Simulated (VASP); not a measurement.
# AlAs (P6_3mc) in VASP: single point with HSE06

Aim: the single point of AlAs with HSE06.

Everything below comes from runs of VASP 6.6.1. Logs are shortened: lines on timing, memory, paths and dates and some standing lists are left out, and cuts for length are marked.

### Step 1. The cell of the first run

It takes space group P6_3mc (No. 186, hexagonal). Conventional cell: a = 4.007 Å, b = 4.007 Å, c = 6.584 Å, α = 90.00°, β = 90.00°, γ = 120.00°. Within 3.2 Å of Al (site symmetry 3m) lie 4 As at 2.46 to 2.47 Å. Within 3.2 Å of As (site symmetry 3m) lie 4 Al at 2.46 to 2.47 Å.

### Step 2. Single point, HSE06

File POSCAR:

```
AlAs
1.0
    4.0069800228      0.0000000000      0.0000000000
   -2.0034900114      3.4701464922      0.0000000000
    0.0000000000      0.0000000000      6.5841379874
Al As
2 2
Direct
    0.3333333333      0.6666666667      0.0002552170
    0.6666666667      0.3333333333      0.5002552170
    0.3333333333      0.6666666667      0.3747447830
    0.6666666667      0.3333333333      0.8747447830
```

File INCAR.step1:

```
ALGO = Normal ; EDIFF = 1E-5
ENCUT = 520 ; GGA = PE
ISIF = 2 ; ISMEAR = 0
LASPH = True ; LREAL = False
LWAVE = True ; NBANDS = 16
NELM = 100 ; PREC = Accurate
SIGMA = 0.01
```

File INCAR.step2:

```
ALGO = Normal ; EDIFF = 1E-6
ENCUT = 520 ; GGA = PE
HFSCREEN = 0.2079 ; ISIF = 2
ISMEAR = 0 ; ISTART = 1
LASPH = True ; LCHARG = True
LELF = True ; LHFCALC = True
LREAL = False ; LVHAR = True
LWAVE = False ; NBANDS = 16
NELM = 100 ; PREC = Accurate
PRECFOCK = Normal ; SIGMA = 0.01
```

File KPOINTS:

```
k-points
0
Gamma
  6 6 4
```

Potentials or basis: VASP PAW PBE potentials, release 64 (Al, As).

Started as:

```
$ cat potpaw_PBE.64/Al/POTCAR potpaw_PBE.64/As/POTCAR > POTCAR
$ cp INCAR.step1 INCAR
$ mpirun -np 1 vasp_std > vasp.out
$ cp INCAR.step2 INCAR
$ mpirun -np 1 vasp_std > vasp.out
```

OUTCAR:

```text
EDIFF = 1E-6
   ENCUT = 520
   GGA = PE
   HFSCREEN = 0.2079
   ISIF = 2
   ISMEAR = 0
   ISTART = 1
   LASPH = True
   LHFCALC = True
   LREAL = False
   NELM = 100
   PREC = Accurate
   PRECFOCK = Normal

 ion  position               nearest neighbor table
   1  0.333  0.667  0.000-   4 2.46   4 2.46   4 2.46   3 2.47
   2  0.667  0.333  0.500-   3 2.46   3 2.46   3 2.46   4 2.47
   3  0.333  0.667  0.375-   2 2.46   2 2.46   2 2.46   1 2.47
   4  0.667  0.333  0.875-   1 2.46   1 2.46   1 2.46   2 2.47

  LATTYP: Found a hexagonal cell.
 ALAT       =     4.0069800228
 C/A-ratio  =     1.6431671608

  Lattice vectors:

 A1 = (   4.0069800228,   0.0000000000,   0.0000000000)
 A2 = (  -2.0034900114,   3.4701464922,   0.0000000000)
 A3 = (   0.0000000000,   0.0000000000,   6.5841379874)

Analysis of symmetry for initial positions (statically):
=====================================================================
 Subroutine PRICEL returns:
 Original cell was already a primitive cell.

 Routine SETGRP: Setting up the symmetry group for a
 hexagonal supercell.

 Subroutine GETGRP returns: Found 12 space group operations
 (whereof  6 operations were pure point group operations)
 out of a pool of 24 trial point group operations.

The static configuration has the point symmetry C_3v.
 The point group associated with its full space group is C_6v.

Analysis of symmetry for dynamics (positions and initial velocities):
=====================================================================
 Subroutine PRICEL returns:
 Original cell was already a primitive cell.

 Routine SETGRP: Setting up the symmetry group for a
 hexagonal supercell.

 Subroutine GETGRP returns: Found 12 space group operations
 (whereof  6 operations were pure point group operations)
 out of a pool of 24 trial point group operations.

The dynamic configuration has the point symmetry C_3v.
 The point group associated with its full space group is C_6v.

 Subroutine INISYM returns: Found 12 space group operations
 (whereof  6 operations are pure point group operations),
 and found     1 'primitive' translations

[... 100 lines left out ...]
   ISIF   =      2    stress and relaxation
   ISYM   =      3    0-nonsym 1-usesym 2-fastsym
   POTIM  = 0.5000    time-step for ionic-motion
   TEBEG  =    0.0;   TEEND  =   0.0 temperature during run
   PSTRESS=    0.0 pullay stress
   NELECT =      16.0000    total number of electrons
   NUPDOWN=      -1.0000    fix difference up-down
   EMIN   =  10.00;   EMAX   =-10.00  energy-range for DOS
   EFERMI =   0.00;   METHOD = LEGACY
   ISMEAR =     0;   SIGMA  =   0.01  broadening in eV -4-tet -1-fermi 0-gaus
   EFERMI_NEDOS =   21; number of points for ismear=-14 and -15
   IALGO  =     38    algorithm
   IMIX   =      1    mixing-type and parameters
     AMIX     =   0.40;   BMIX     =  1.00
     AMIX_MAG =   1.60;   BMIX_MAG =  1.00
  volume/ion in A,a.u.               =      22.89       154.45
  Fermi-wavevector in a.u.,A,eV,Ry     =   0.915293  1.729653 11.398437  0.837761
  Thomas-Fermi vector in A             =   2.040018
   LORBIT       =      0    0 simple, 1 ext, 2 COOP (PROOUT), +10 PAW based schemes
   GGA     = PE    functional components
   LHFCALC =     T    Hartree Fock is set to
   PRECFOCK=normal    Normal, Fast or Accurate (Low or Medium for compatibility)
   ENCUT4O =  -1.0   cutoff for four orbital integrals eV
   NKREDX  =     1    reduce k-point grid by
   NKREDY  =     1    reduce k-point grid by
   NKREDZ  =     1    reduce k-point grid by
   AEXX    =    0.2500 exact exchange contribution
   HFSCREEN=    0.2079 screening length (either q_TF or 0.3 A-1)
   HFSCREENC=   0.2079 screening length for correlation (either q_TF or 0.3 A-1)
   ENCUTFOCK=  -1.0 apply spherical cutoff to Coloumb kernel
   IVDW    =     0    specifies the selected vdW correction
   LEPSILON=     F    determine dielectric tensor
   LRPA    =     F    only Hartree local field effects (RPA)
 non-spin polarized calculation
 Gauss-broadening in eV      SIGMA  =   0.01
  energy-cutoff  :      520.00
  volume of cell :       91.55
 maximum number of plane-waves:      2539
 NGX is ok and might be reduce to    30
  NGX = 24; NGY = 24; NGZ = 40

 number of electron      16.0000000 magnetization

 Free energy of the ion-electron system (eV)
  ---------------------------------------------------
  ext. energy  EPLUGINS =         0.00000000
  ---------------------------------------------------
  free energy    TOTEN  =       -21.91684888 eV

  energy without entropy =      -21.91684888  energy(sigma->0) =      -21.91684888

 E-fermi :   3.5673     XC(G=0):  -7.5176

 val. band max:        3.4665295117   @ k =   0.0000   0.0000   0.0000
 cond. band min:       5.8751933705   @ k =   0.5000  -0.0000   0.0000
 fundamental gap:      2.4086638588
 Fermi energy:         3.5672715772

 k-point     1 :       0.0000    0.0000    0.0000
  band No.  band energies     occupation
      1      -9.6859      2.00000
      2      -8.1072      2.00000
      3      -2.7423      2.00000
      4       2.3962      2.00000
      5       2.3962      2.00000
      6       3.3279      2.00000
[... 376 lines left out ...]
      3      -2.4346      2.00000
      4      -2.4346      2.00000
      5      -0.2491      2.00000
      6      -0.2491      2.00000
[... 8 lines left out ...]
     15      11.8957      0.00000
     16      11.8957      0.00000

------------------------ aborting loop because EDIFF is reached ----------------------------------------

  FORCE on cell =-STRESS in cart. coord.  units (eV):
  Direction    XX          YY          ZZ          XY          YZ          ZX
  --------------------------------------------------------------------------------------
  -------------------------------------------------------------------------------------
  Total       -0.0237252     -0.0237252     -0.0562797      0.0000000      0.0000000      0.0000000
  in kB       -0.4151995     -0.4151995     -0.9849148      0.0000000      0.0000000      0.0000000
  external PRESSURE =      -0.6051046 kB  Pullay stress =       0.0000000 kB

 VOLUME and BASIS-vectors are now :
 -----------------------------------------------------------------------------
  energy-cutoff  :      520.00
  volume of cell :       91.55
      direct lattice vectors                 reciprocal lattice vectors
     4.006980023  0.000000000  0.000000000     0.249564509  0.144086136  0.000000000
    -2.003490011  3.470146492  0.000000000     0.000000000  0.288172272  0.000000000
     0.000000000  0.000000000  6.584137987     0.000000000  0.000000000  0.151880170

 POSITION                                       TOTAL-FORCE (eV/Angst)
 -----------------------------------------------------------------------------------
     -0.00000      2.31343      0.00168        -0.000000      0.000000     -0.008531
      2.00349      1.15672      3.29375         0.000000     -0.000000     -0.008531
     -0.00000      2.31343      2.46737        -0.000000     -0.000000      0.008531
      2.00349      1.15672      5.75944         0.000000      0.000000      0.008531
 -----------------------------------------------------------------------------------
    total drift:                               -0.000000     -0.000001      0.000255

  FREE ENERGIE OF THE ION-ELECTRON SYSTEM (eV)
  ---------------------------------------------------
  free  energy   TOTEN  =       -21.9168488752 eV

  energy  without entropy=      -21.9168488752  energy(sigma->0) =      -21.91684888
```

OSZICAR.step1:

```text
N       E                     dE             d eps       ncg     rms          rms(c)
DAV:   1     0.382773433924E+02    0.38277E+02   -0.57606E+03   672   0.805E+02
DAV:   2    -0.160087020300E+02   -0.54286E+02   -0.49459E+02   936   0.119E+02
DAV:   3    -0.191426879116E+02   -0.31340E+01   -0.31192E+01   920   0.297E+01
DAV:   4    -0.191755735068E+02   -0.32886E-01   -0.32882E-01   808   0.372E+00
DAV:   5    -0.191762900822E+02   -0.71658E-03   -0.71657E-03   984   0.554E-01    0.453E+00
DAV:   6    -0.187933927301E+02    0.38290E+00   -0.41744E-01   816   0.288E+00    0.261E+00
DAV:   7    -0.187262369176E+02    0.67156E-01   -0.25802E-01   872   0.224E+00    0.884E-01
DAV:   8    -0.187272338773E+02   -0.99696E-03   -0.15880E-02   768   0.663E-01    0.160E-01
DAV:   9    -0.187276911638E+02   -0.45729E-03   -0.72266E-04   848   0.158E-01    0.804E-02
DAV:  10    -0.187279854916E+02   -0.29433E-03   -0.46004E-04   792   0.114E-01    0.282E-02
DAV:  11    -0.187279796804E+02    0.58112E-05   -0.31134E-05   832   0.263E-02
   1 F= -.18727980E+02 E0= -.18727980E+02  d E =-.788844E-33
```

Wall time 26 min (1 thread of Intel Xeon 6975P-C (Granite Rapids), shared host); peak memory 0.35 GiB.

Results:

```
Free energy            : -21.9168 eV
Pressure               : -0.1 GPa
Largest force          : 0.009 eV/Å
Band gap on the k mesh : 2.41 eV (least direct gap 2.51 eV)
```

Forces in eV/Å, atoms in the order of the input:
```
Al   0.000  0.000 -0.009
Al   0.000  0.000 -0.009
As   0.000  0.000  0.009
As   0.000  0.000  0.009
```

Caveat: the PAW data sets were made with another functional, which shifts forces and pressure a little.
